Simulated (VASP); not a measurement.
A run of VASP 6.6.1 is set up as follows.

The input INCAR:

```
ALGO = Normal
EDIFF = 1E-7
ENCUT = 520
ISIF = 2
ISMEAR = 0
LASPH = True
LCHARG = False
LREAL = False
LWAVE = False
NBANDS = 10
NELM = 60
PREC = Accurate
SIGMA = 0.05
```

File KPOINTS:

```
k-points
0
Gamma
  2 2 5
```

File POSCAR:

```
K
1.0
   10.2879550000      0.0361590000     -0.0363070000
    0.0361590000      9.8271930000     -0.0701010000
   -0.0155770000     -0.0300770000      4.3461710000
K
1
Direct
    0.0034990000      0.0002900000      0.0018150000
```

Potentials or basis: VASP PAW LDA potentials, release 64 (K_sv).

The run is started by

```console
$ cat potpaw_LDA.64/K_sv/POTCAR > POTCAR
$ mpirun -np 1 vasp_std > vasp.out
```

Q: What does it give for the pressure?

A: 0.0 GPa.

Stress tensor (GPa, compression positive):
```
-0.01  0.00  0.00
 0.00 -0.01  0.00
 0.00  0.00 -0.13
```

Timing: the LDA single point behind this took 1.8 min of wall time on one MPI rank of AMD EPYC 7R13. The host was shared with other jobs.
